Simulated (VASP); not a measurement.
# LaH3 (I4/mmm) in VASP: single point with r2SCAN50

Aim: the single point of LaH3 with r2SCAN50.

All numbers are computed with VASP 6.6.1; they aren't measurements. Logs are shortened: lines on timing, memory, paths and dates and some standing lists are left out, and cuts for length are marked.

## 1. The cell of the first run

Symmetry: I4/mmm, No. 139, tetragonal system. The conventional cell has a = 3.913 Å, b = 3.913 Å, c = 5.624 Å, α = 90.00°, β = 90.00°, γ = 90.00°. H (site symmetry -4m2) has 10 H at 2.41 to 2.81 Å and 4 La at 2.41 Å within 3.2 Å. H (site symmetry 4/mmm) has 8 H at 2.41 Å and 6 La at 2.77 to 2.81 Å within 3.2 Å. La (site symmetry 4/mmm) has 14 H at 2.41 to 2.81 Å within 3.2 Å.

## 2. Single point, r2SCAN50

Contents of POSCAR:

```
LaH3
1.0
   -1.9567115068      1.9567115068      2.8121605189
    1.9567115068     -1.9567115068      2.8121605189
    1.9567115068      1.9567115068     -2.8121605189
H La
3 1
Direct
    0.7500000000      0.2500000000      0.5000000000
    0.2500000000      0.7500000000      0.5000000000
    0.5000000000      0.5000000000      0.0000000000
    0.0000000000      0.0000000000      0.0000000000
```

Contents of INCAR.step1:

```
  ALGO = Normal
  EDIFF = 1E-5
  ENCUT = 520
  GGA = PE
  ISIF = 2
  ISMEAR = 0
  LASPH = T
  LREAL = F
  LWAVE = T
  NBANDS = 15
  NELM = 100
  PREC = Accurate
  SIGMA = 0.05
```

Contents of INCAR.step2:

```
  AEXX = 0.5
  ALGO = Normal
  EDIFF = 1E-6
  ENCUT = 520
  HFRCUT = -1
  ISIF = 2
  ISMEAR = 0
  ISTART = 1
  LASPH = T
  LCHARG = T
  LELF = T
  LHFCALC = T
  LMIXTAU = T
  LREAL = F
  LVHAR = T
  LWAVE = F
  METAGGA = R2SCAN
  NBANDS = 15
  NELM = 100
  PREC = Accurate
  PRECFOCK = Normal
  SIGMA = 0.05
```

Contents of KPOINTS:

```
k-points
0
Gamma
  6 6 6
```

Potentials or basis: VASP PAW PBE potentials, release 64 (H, La).

On the command line:

```console
cat potpaw_PBE.64/H/POTCAR potpaw_PBE.64/La/POTCAR > POTCAR
cp INCAR.step1 INCAR
mpirun -np 1 vasp_std > vasp.out
cp INCAR.step2 INCAR
mpirun -np 1 vasp_std > vasp.out
```

OUTCAR:

```text
AEXX = 0.5
   EDIFF = 1E-6
   ENCUT = 520
   ISIF = 2
   ISMEAR = 0
   ISTART = 1
   LASPH = T
   LHFCALC = T
   LREAL = F
   METAGGA = R2SCAN
   NELM = 100
   PREC = Accurate
   PRECFOCK = Normal

 ion  position               nearest neighbor table
   1  0.750  0.250  0.500-
   2  0.250  0.750  0.500-
   3  0.500  0.500  0.000-
   4  0.000  0.000  0.000-

  LATTYP: Found a body centered tetragonal cell.
 ALAT       =     3.9134230136
 C/A-ratio  =     1.4371870913

  Lattice vectors:

 A1 = (  -1.9567115068,   1.9567115068,   2.8121605189)
 A2 = (   1.9567115068,  -1.9567115068,   2.8121605189)
 A3 = (   1.9567115068,   1.9567115068,  -2.8121605189)

Analysis of symmetry for initial positions (statically):
=====================================================================
 Subroutine PRICEL returns:
 Original cell was already a primitive cell.

 Routine SETGRP: Setting up the symmetry group for a
 body centered tetragonal supercell.

 Subroutine GETGRP returns: Found 16 space group operations
 (whereof 16 operations were pure point group operations)
 out of a pool of 16 trial point group operations.

The static configuration has the point symmetry D_4h.

Analysis of symmetry for dynamics (positions and initial velocities):
=====================================================================
 Subroutine PRICEL returns:
 Original cell was already a primitive cell.

 Routine SETGRP: Setting up the symmetry group for a
 body centered tetragonal supercell.

 Subroutine GETGRP returns: Found 16 space group operations
 (whereof 16 operations were pure point group operations)
 out of a pool of 16 trial point group operations.

The dynamic configuration has the point symmetry D_4h.

 Subroutine INISYM returns: Found 16 space group operations
 (whereof 16 operations are pure point group operations),
 and found     1 'primitive' translations

----------------------------------------------------------------------------------------

                                     Primitive cell

  volume of cell :      43.0679

  direct lattice vectors                    reciprocal lattice vectors
    -1.956711507  1.956711507  2.812160519     0.000000000  0.255530771  0.177799239
     1.956711507 -1.956711507  2.812160519     0.255530771  0.000000000  0.177799239
     1.956711507  1.956711507 -2.812160519     0.255530771  0.255530771  0.000000000

  length of vectors
     3.945337327  3.945337327  3.945337327     0.311301372  0.311301372  0.361375082

  position of ions in fractional coordinates (direct lattice)
     0.750000000  0.250000000  0.500000000
     0.250000000  0.750000000  0.500000000
     0.500000000  0.500000000  0.000000000
     0.000000000  0.000000000  0.000000000

  ion indices of the primitive-cell ions
   primitive index   ion index
                 1           1
                 2           2
                 3           3
                 4           4

----------------------------------------------------------------------------------------

 KPOINTS: k-points

Automatic generation of k-mesh.
 Grid dimensions read from file:
 generate k-points for:    6    6    6

 Generating k-lattice:

  Cartesian coordinates                     Fractional coordinates (reciprocal lattice)
     0.000000000  0.042588462  0.029633206     0.166666667  0.000000000  0.000000000
     0.042588462  0.000000000  0.029633206     0.000000000  0.166666667  0.000000000
     0.042588462  0.042588462  0.000000000     0.000000000  0.000000000  0.166666667

  Length of vectors
     0.051883562  0.051883562  0.060229180

  Shift w.r.t. Gamma in fractional coordinates (k-lattice)
     0.000000000  0.000000000  0.000000000

 Subroutine IBZKPT returns following result:
 ===========================================

 Found     30 irreducible k-points:

 Following reciprocal coordinates:
            Coordinates               Weight
  0.000000  0.000000  0.000000      1.000000
  0.166667  0.000000 -0.000000      8.000000
  0.333333 -0.000000  0.000000      8.000000
  0.500000 -0.000000  0.000000      4.000000
  0.166667  0.166667 -0.000000      8.000000
  0.333333  0.166667  0.000000     16.000000
[... 16 lines left out ...]
 -0.333333 -0.333333  0.166667      8.000000
 -0.166667 -0.333333  0.166667      8.000000
 [... further k-points ...]
   k-points           NKPTS =     30   k-points in BZ     NKDIM =    216   number of bands    NBANDS=     15
   number of dos      NEDOS =    301   number of ions     NIONS =      4
   total plane-waves  NPLWV =  27000
   dimension x,y,z NGX =    30 NGY =   30 NGZ =   30
   dimension x,y,z NGXF=    60 NGYF=   60 NGZF=   60
   ions per type =               3   1
   NGX,Y,Z   is equivalent  to a cutoff of  12.64, 12.64, 12.64 a.u.
   NGXF,Y,Z  is equivalent  to a cutoff of  25.28, 25.28, 25.28 a.u.
 SYSTEM =  unknown system
   PREC   = accura    normal or accurate (medium, high low for compatibility)
   ISTART =      1    job   : 0-new  1-cont  2-samecut
   ICHARG =      0    charge: 1-file 2-atom 10-const
   ISPIN  =      1    spin polarized calculation?
   LNONCOLLINEAR =      F non collinear calculations
   LSORBIT =      F    spin-orbit coupling
   LASPH  =      T    aspherical Exc in radial PAW
   ENCUT  =  520.0 eV  38.22 Ry    6.18 a.u.   7.34  7.34  7.34*2*pi/ulx,y,z
   NELM   =    100;   NELMIN=  2; NELMDL=  0     # of ELM steps
   EDIFF  = 0.1E-05   stopping-criterion for ELM
   LREAL  =      F    real-space projection
   EDIFFG = 0.1E-04   stopping-criterion for IOM
   NSW    =      0    number of steps for IOM
   IBRION =     -1    ionic relax: 0-MD 1-quasi-New 2-CG
   NFREE  =      0    steps in history (QN), initial steepest desc. (CG)
   ISIF   =      2    stress and relaxation
   ISYM   =      3    0-nonsym 1-usesym 2-fastsym
   POTIM  = 0.5000    time-step for ionic-motion
   TEBEG  =    0.0;   TEEND  =   0.0 temperature during run
   PSTRESS=    0.0 pullay stress
   NELECT =      14.0000    total number of electrons
   NUPDOWN=      -1.0000    fix difference up-down
   EMIN   =  10.00;   EMAX   =-10.00  energy-range for DOS
   EFERMI =   0.00;   METHOD = LEGACY
   ISMEAR =     0;   SIGMA  =   0.05  broadening in eV -4-tet -1-fermi 0-gaus
   EFERMI_NEDOS =   21; number of points for ismear=-14 and -15
   IALGO  =     38    algorithm
   IMIX   =      1    mixing-type and parameters
     AMIX     =   0.40;   BMIX     =  1.00
     AMIX_MAG =   1.60;   BMIX_MAG =  1.00
  volume/ion in A,a.u.               =      10.77        72.66
  Fermi-wavevector in a.u.,A,eV,Ry     =   1.125640  2.127152 17.239479  1.267066
  Thomas-Fermi vector in A             =   2.262318
   LORBIT       =      0    0 simple, 1 ext, 2 COOP (PROOUT), +10 PAW based schemes
   METAGGA = R2SCAN    functional components
   LHFCALC =     T    Hartree Fock is set to
   PRECFOCK=normal    Normal, Fast or Accurate (Low or Medium for compatibility)
   ENCUT4O =  -1.0   cutoff for four orbital integrals eV
   NKREDX  =     1    reduce k-point grid by
   NKREDY  =     1    reduce k-point grid by
   NKREDZ  =     1    reduce k-point grid by
   AEXX    =    0.5000 exact exchange contribution
   HFSCREEN=    0.0000 screening length (either q_TF or 0.3 A-1)
   HFSCREENC=   0.0000 screening length for correlation (either q_TF or 0.3 A-1)
   ENCUTFOCK=  -1.0 apply spherical cutoff to Coloumb kernel
   IVDW    =     0    specifies the selected vdW correction
   LEPSILON=     F    determine dielectric tensor
   LRPA    =     F    only Hartree local field effects (RPA)
 non-spin polarized calculation
 Gauss-broadening in eV      SIGMA  =   0.05
  energy-cutoff  :      520.00
  volume of cell :       43.07
 maximum number of plane-waves:      1179
 NGX is ok and might be reduce to    30
  NGX = 24; NGY = 24; NGZ = 24

 number of electron      13.9999998 magnetization

 Free energy of the ion-electron system (eV)
  ---------------------------------------------------
  ext. energy  EPLUGINS =         0.00000000
  ---------------------------------------------------
  free energy    TOTEN  =       -36.11392437 eV

  energy without entropy =      -36.11392437  energy(sigma->0) =      -36.11392437

 E-fermi :   7.3236     XC(G=0):  -5.9190

 val. band max:        7.1076768959   @ k =   0.0000   0.0000   0.0000
 cond. band min:       9.4253389168   @ k =   0.5000  -0.0000   0.0000
 fundamental gap:      2.3176620209
 Fermi energy:         7.3235800792

 k-point     1 :       0.0000    0.0000    0.0000
  band No.  band energies     occupation
      1     -32.3769      2.00000
      2     -13.0667      2.00000
      3     -13.0591      2.00000
      4     -13.0591      2.00000
      5      -3.6220      2.00000
      6       2.9723      2.00000
      7       7.1077      2.00000
      8       9.6440      0.00000
      9       9.7634      0.00000
     10       9.7634      0.00000
     11      12.6559      0.00000
     12      12.8479      0.00000
     13      13.5875      0.00000
     14      13.6828      0.00000
     15      13.6828      0.00000

 k-point     2 :       0.1667    0.0000   -0.0000
  band No.  band energies     occupation
      1     -32.3355      2.00000
      2     -13.4765      2.00000
      3     -13.1007      2.00000
      4     -13.0897      2.00000
      5      -2.8088      2.00000
      6       1.9968      2.00000
      7       6.0282      2.00000
      8       9.9080      0.00000
      9      10.0118      0.00000
     10      11.4789      0.00000
     11      11.9500      0.00000
     12      12.0599      0.00000
     13      14.3485      0.00000
     14      14.4370      0.00000
     15      14.5686      0.00000

 k-point     3 :       0.3333   -0.0000    0.0000
  band No.  band energies     occupation
      1     -32.2534      2.00000
      2     -14.1952      2.00000
      3     -13.1731      2.00000
      4     -13.1509      2.00000
      5      -1.4008      2.00000
      6       1.1325      2.00000
      7       4.5666      2.00000
      8       9.6888      0.00000
      9       9.8412      0.00000
     10      12.6173      0.00000
     11      12.6257      0.00000
     12      14.2403      0.00000
     13      14.8571      0.00000
     14      14.8948      0.00000
     15      15.2371      0.00000

 k-point     4 :       0.5000   -0.0000    0.0000
  band No.  band energies     occupation
      1     -32.2118      2.00000
      2     -14.5181      2.00000
      3     -13.2100      2.00000
      4     -13.1820      2.00000
      5      -1.0565      2.00000
      6       1.3066      2.00000
      7       4.1178      2.00000
      8       9.4253      0.00000
      9       9.5792      0.00000
     10      14.0555      0.00000
     11      14.0600      0.00000
     12      14.8933      0.00000
     13      14.9793      0.00000
     14      15.0006      0.00000
     15      15.2438      0.00000
[... 307 lines left out ...]
 k-point    22 :      -0.1667    0.5000    0.1667
  band No.  band energies     occupation
      1     -32.2002      2.00000
      2     -14.3632      2.00000
      3     -13.4469      2.00000
      4     -13.2427      2.00000
      5      -0.4934      2.00000
      6       0.9988      2.00000
      7       2.7660      2.00000
      8      10.2328      0.00000
      9      11.4229      0.00000
     10      12.9169      0.00000
     11      14.0260      0.00000
     12      14.4173      0.00000
     13      14.7488      0.00000
     14      14.9434      0.00000
     15      14.9932      0.00000

 k-point    23 :      -0.3333   -0.3333    0.1667
  band No.  band energies     occupation
      1     -32.2026      2.00000
      2     -14.1622      2.00000
      3     -13.5713      2.00000
      4     -13.3102      2.00000
      5      -0.1154      2.00000
      6       0.5525      2.00000
      7       2.2154      2.00000
      8      10.9443      0.00000
      9      11.9582      0.00000
     10      13.3392      0.00000
     11      14.0796      0.00000
     12      14.1406      0.00000
     13      14.7801      0.00000
     14      14.9437      0.00000
     15      15.0061      0.00000

 k-point    24 :      -0.1667   -0.3333    0.1667
  band No.  band energies     occupation
      1     -32.2568      2.00000
      2     -14.0016      2.00000
      3     -13.2771      2.00000
      4     -13.2268      2.00000
      5      -1.2649      2.00000
      6       0.8654      2.00000
      7       3.6709      2.00000
      8      10.5728      0.00000
      9      11.4044      0.00000
     10      11.9006      0.00000
     11      13.3505      0.00000
     12      13.6965      0.00000
     13      14.6419      0.00000
     14      14.7616      0.00000
     15      15.1986      0.00000

 [... further k-points ...]
[... 5 lines left out ...]
  --------------------------------------------------------------------------------------
  -------------------------------------------------------------------------------------
  Total       -0.1116567     -0.1116567     -0.1132442      0.0000000     -0.0000000      0.0000000
  in kB       -4.1537637     -4.1537637     -4.2128212      0.0000000     -0.0000000      0.0000000
  external PRESSURE =      -4.1734495 kB  Pullay stress =       0.0000000 kB

 VOLUME and BASIS-vectors are now :
 -----------------------------------------------------------------------------
  energy-cutoff  :      520.00
  volume of cell :       43.07
      direct lattice vectors                 reciprocal lattice vectors
    -1.956711507  1.956711507  2.812160519     0.000000000  0.255530771  0.177799239
     1.956711507 -1.956711507  2.812160519     0.255530771  0.000000000  0.177799239
     1.956711507  1.956711507 -2.812160519     0.255530771  0.255530771  0.000000000

 POSITION                                       TOTAL-FORCE (eV/Angst)
 -----------------------------------------------------------------------------------
     -0.00000      1.95671      1.40608         0.000000     -0.000000     -0.000000
      1.95671     -0.00000      1.40608        -0.000000      0.000000     -0.000000
      0.00000      0.00000      2.81216        -0.000000      0.000000      0.000000
      0.00000      0.00000      0.00000         0.000000     -0.000000     -0.000000
 -----------------------------------------------------------------------------------
    total drift:                               -0.000000     -0.000000     -0.000000

  FREE ENERGIE OF THE ION-ELECTRON SYSTEM (eV)
  ---------------------------------------------------
  free  energy   TOTEN  =       -36.1139243686 eV

  energy  without entropy=      -36.1139243686  energy(sigma->0) =      -36.11392437
```

Wall time 35 min (1 thread of Intel Xeon 6975P-C (Granite Rapids), shared host); peak memory 0.21 GiB.

Results:

| Item | Value |
| --- | --- |
| Free energy | -36.1139 eV |
| Pressure | -0.4 GPa |
| Band gap on the k mesh | 2.32 eV (least direct gap 2.54 eV) |

Levels at points of the mesh, in eV from the valence-band top:
```csv
k point,band 5,band 6,band 7,band 8,band 9,band 10
"(0.00, 0.00, 0.00)",-10.73,-4.14,0.00,2.54,2.66,2.66
"(0.50, 0.00, 0.00)",-8.16,-5.80,-2.99,2.32,2.47,6.95
"(0.50, 0.50, 0.00)",-7.69,-7.19,-4.70,6.30,6.42,7.32
"(0.50, 0.50, 0.50)",-7.57,-7.18,-4.80,6.40,6.40,7.36
```

Caveat: the PAW data sets were made with another functional, which shifts forces and pressure a little; spin-orbit coupling is left out, which moves the levels of the heavy elements.
